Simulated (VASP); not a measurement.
## C: single point with PBE

The system is C.

```
C
1.0
    -0.03567    1.76557    1.76557
     1.76557   -0.03567    1.76557
     1.76557    1.76557   -0.03567
C
2
Direct
  0.50000 0.50000 0.50000
  0.75000 0.75000 0.75000
```

This cell differs from its parent crystal: equal xy, yz and zx shear strains of -2 %.

* Program: VASP 6.6.1
* Task: single point
* Functional: PBE
* Potentials or basis: VASP PAW PBE potentials, release 64 (C)
* Cutoff: 520 eV
* k mesh: 20 × 20 × 20
* Occupations: fermi-dirac, width 0.08 eV
* Spin: no spin polarisation
* Dipole correction: no
* Further INCAR settings: ALGO = Normal; EDIFF = 1e-06; NBANDS = 11

```yaml
Pressure: 3.1 GPa
Largest_force: 0.168 eV/Å
Band_gap_on_the_k_mesh: 4.10 eV (least direct gap 5.28 eV)
```

Forces on the atoms (eV/Å):
```
C   -0.097 -0.097 -0.097
C    0.097  0.097  0.097
```

Stress tensor (GPa, compression positive):
```
 3.10 11.69 11.69
11.69  3.10 11.69
11.69 11.69  3.10
```

Levels at points of the mesh, in eV from the valence-band top:
```csv
k point,band 1,band 2,band 3,band 4,band 5,band 6,band 7,band 8,band 9
"(0.00, 0.00, 0.00)",-21.49,-0.03,0.00,0.00,5.28,5.28,6.13,13.43,19.31
"(0.50, 0.00, 0.00)",-15.86,-13.37,-2.77,-2.66,8.19,8.52,9.41,15.71,21.78
"(0.50, 0.50, 0.00)",-12.90,-12.65,-6.51,-6.09,4.36,5.16,16.71,16.81,23.03
"(0.50, 0.50, 0.50)",-15.27,-13.42,-3.08,-3.08,8.17,8.28,8.28,15.61,21.93
```

Run time: 60 s on 1 thread of Intel(R) Xeon(R) Platinum 8488C (Sapphire Rapids) (shared host), peak memory 0.18 GiB.

Caveat: the cell differs from its parent crystal (equal xy, yz and zx shear strains of -2 %); the cell stands under pressure. A k mesh can miss the band edges.
